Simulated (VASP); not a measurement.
MnS: single point with PBE+U

Crystal: MnS.

```
CELL_PARAMETERS angstrom
3.56871 0.00000 0.00000
-1.78435 3.09059 0.00000
0.00000 0.00000 3.48288
ATOMIC_POSITIONS crystal
Mn 0.00000 0.00000 0.00000
S 0.66667 0.33333 0.50000
```

| Quantity | Value |
| --- | --- |
| Program | VASP 6.6.1 |
| Task | single point |
| Functional | PBE |
| Potentials or basis | VASP PAW PBE potentials, release 64 (Mn_pv, S) |
| Cutoff | 500 eV |
| k mesh | 6 × 6 × 6 |
| Occupations | gaussian, width 0.05 eV |
| Spin | collinear spin |
| Starting moments | [3.13, -0.08] μB |
| Hubbard terms | Mn d U = 7.0 eV |
| Dipole correction | no |
| Further INCAR settings | ALGO = Normal; EDIFF = 1e-06; NBANDS = 20 |

```
Pressure                                              : 0.6 GPa
Band gap on the k mesh                                : 0.41 eV (least direct gap 0.69 eV)
Net moment                                            : 5.00 μB per cell
Site moments                                          : Mn +4.69; S +0.04 μB
Valence electrons inside the program's atomic spheres : Mn 11.22; S 3.76
```

Stress tensor (GPa, compression positive):
```
 4.02  0.00  0.00
 0.00  4.02  0.00
 0.00  0.00 -6.38
```

Levels at points of the mesh, in eV from the valence-band top:
Spin up:
```csv
k point,band 8,band 9,band 10,band 11,band 12,band 13,band 14,band 15,band 16,band 17
"(0.00, 0.00, 0.00)",-6.04,-6.04,-1.81,-0.37,-0.37,0.80,6.28,7.34,7.34,11.70
"(0.50, 0.00, 0.00)",-6.10,-5.96,-4.73,-1.85,-0.25,2.85,6.09,7.14,7.64,11.31
"(0.00, 0.00, 0.50)",-6.29,-6.29,-5.17,0.00,0.00,5.17,5.90,9.30,9.30,9.96
"(0.50, 0.00, 0.50)",-5.92,-5.73,-3.84,-3.58,-0.28,0.41,5.43,6.03,7.51,12.90
```
Spin down:
| k point | band 5 | band 6 | band 7 | band 8 | band 9 | band 10 |
| --- | --- | --- | --- | --- | --- | --- |
| (0.00, 0.00, 0.00) | -1.65 | -1.07 | -1.07 | 1.35 | 2.93 | 4.37 |
| (0.50, 0.00, 0.00) | -5.23 | -1.74 | -1.36 | 1.94 | 4.07 | 4.38 |
| (0.00, 0.00, 0.50) | -5.93 | -0.58 | -0.58 | 3.46 | 3.46 | 4.21 |
| (0.50, 0.00, 0.50) | -4.38 | -4.08 | -1.63 | 1.02 | 4.23 | 4.78 |

Eigenvalues of the final occupation matrices:
| site | spin | trace | eigenvalues |
| --- | --- | --- | --- |
| site 1 d | 1 | 4.76 | 0.94 0.95 0.95 0.96 0.96 |
| site 1 d | 2 | 0.13 | 0.01 0.02 0.02 0.04 0.04 |

Run time: 69 s on 1 thread of Intel Xeon 8259CL, with other jobs on the host, peak memory 0.18 GiB.

Caveat: the stress differs along the axes, from -6 to 4 GPa; a cell with one magnetic atom can't hold antiferromagnetic order, which such compounds often take. A k mesh can miss the band edges.
